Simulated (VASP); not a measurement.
Write the native input for VASP 6.6.1 that does the following.

```
Task                   : single point
Functional             : LDA
Potentials or basis    : VASP PAW LDA potentials, release 64 (Os, F, Cl)
Cutoff                 : 520 eV
k mesh                 : 12 × 12 × 1
Occupations            : gaussian, width 0.01 eV
Spin                   : no spin polarisation
Dipole correction      : yes
Further INCAR settings : ALGO = Normal; EDIFF = 1e-06; NBANDS = 18
```

The structure of OsClF lies in POSCAR:

```
OsClF
1.0
    3.4752908351      0.0000000000      0.0000000000
   -1.7376454175      3.0096901487      0.0000000000
    0.0000000000      0.0000000000     29.0149698496
Os F Cl
1 1 1
Direct
    0.0000000000      0.0000000000      0.3107374200
    0.3333333333      0.6666666667      0.3458190627
    0.6666666667      0.3333333333      0.2739976465
```

These files were run (other wordings do the same):

INCAR

```
SYSTEM = OsClF
  PREC = Accurate
  ENCUT = 520
  EDIFF = 1E-6
  ISMEAR = 0
  SIGMA = 0.01
  LREAL = .FALSE.
  LASPH = .TRUE.
  NELM = 100
  ALGO = Normal
  ISIF = 2
  LWAVE = .FALSE.
  LCHARG = .FALSE.
  LDIPOL = .TRUE.
  IDIPOL = 3
  DIPOL = 0.5 0.5 0.310
  GGA = CA
  NBANDS = 18
```

KPOINTS

```
Automatic mesh
0
G
  12 12 1
  0 0 0
```

Potentials or basis: VASP PAW LDA potentials, release 64 (Os, F, Cl).

The run is started by

```sh
$ cat potpaw_LDA.64/Os/POTCAR potpaw_LDA.64/F/POTCAR potpaw_LDA.64/Cl/POTCAR > POTCAR
$ mpirun -np 1 vasp_std > vasp.out
```

It gave:

```json
{"Largest force": "0.742 eV/Å", "Band gap on the k mesh": "1.26 eV (least direct gap 1.61 eV)"}
```

Caveat: spin-orbit coupling is left out, which moves the levels of the heavy elements.

It took 3.9 min on 1 thread of Intel Xeon 8259CL, on a shared host, peak memory 0.39 GiB.
